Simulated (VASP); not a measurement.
Here is a VASP 6.6.1 calculation.

INCAR

```
PREC     = Accurate       # precision mode
ENCUT    = 520            # plane-wave cutoff, eV
EDIFF    = 1E-6           # SCF threshold, eV
ISMEAR   = 0              # smearing method
SIGMA    = 0.1            # smearing width, eV
LREAL    = F              # projectors in reciprocal space
LASPH    = T              # aspherical terms in the spheres
NELM     = 100            # most SCF steps
ALGO     = Normal         # electronic algorithm
ISIF     = 2              # what is computed and relaxed
LWAVE    = F              # write WAVECAR
LCHARG   = F              # write CHGCAR
GGA      = PE             # functional
NBANDS   = 32             # bands
```

Contents of KPOINTS:

```
regular mesh
0
Gamma
  12 12 4
```

Contents of POSCAR:

```
NbNiS4
1.0
    3.3669719506      0.0000000000      0.0000000000
   -1.6834859753      2.9158832431      0.0000000000
    0.0000000000      0.0000000000     13.4376042160
Nb Ni S
1 1 4
Direct
    0.0000000000      0.0000000000      0.5000000000
    0.0000000000      0.0000000000      0.0000000000
    0.6666666667      0.3333333333      0.9135352940
    0.6666666667      0.3333333333      0.3850215551
    0.3333333333      0.6666666667      0.6149784449
    0.3333333333      0.6666666667      0.0864647060
```

Potentials or basis: VASP PAW PBE potentials, release 64 (Nb_sv, Ni, S).

Run with:

```sh
$ cat potpaw_PBE.64/Nb_sv/POTCAR potpaw_PBE.64/Ni/POTCAR potpaw_PBE.64/S/POTCAR > POTCAR
$ mpirun -np 1 vasp_std > vasp.out
```

**Question.** Estimate the pressure.

**Answer.** -0.3 GPa.

**Question.** What does it give for the largest force?

**Answer.** 0.030 eV/Å.

Forces in eV/Å, atoms in the order of the input:
```
Nb   0.000  0.000  0.000
Ni   0.000  0.000  0.000
S    0.000  0.000  0.020
S    0.000  0.000  0.030
S    0.000  0.000 -0.030
S    0.000  0.000 -0.020
```

Caveat: this functional lacks dispersion, which binds the layers, so the pressure and a relaxed spacing across them are unreliable; the run has no spin polarisation. Spin polarisation is off, so any magnetic state and its effect on volume and gap are missing.

Time and hardware: the PBE single point behind this (6 atoms in its input) took 3.8 min of wall time on one MPI rank of Intel Xeon 6975P-C (Granite Rapids). The host was shared with other jobs, which can slow a run.
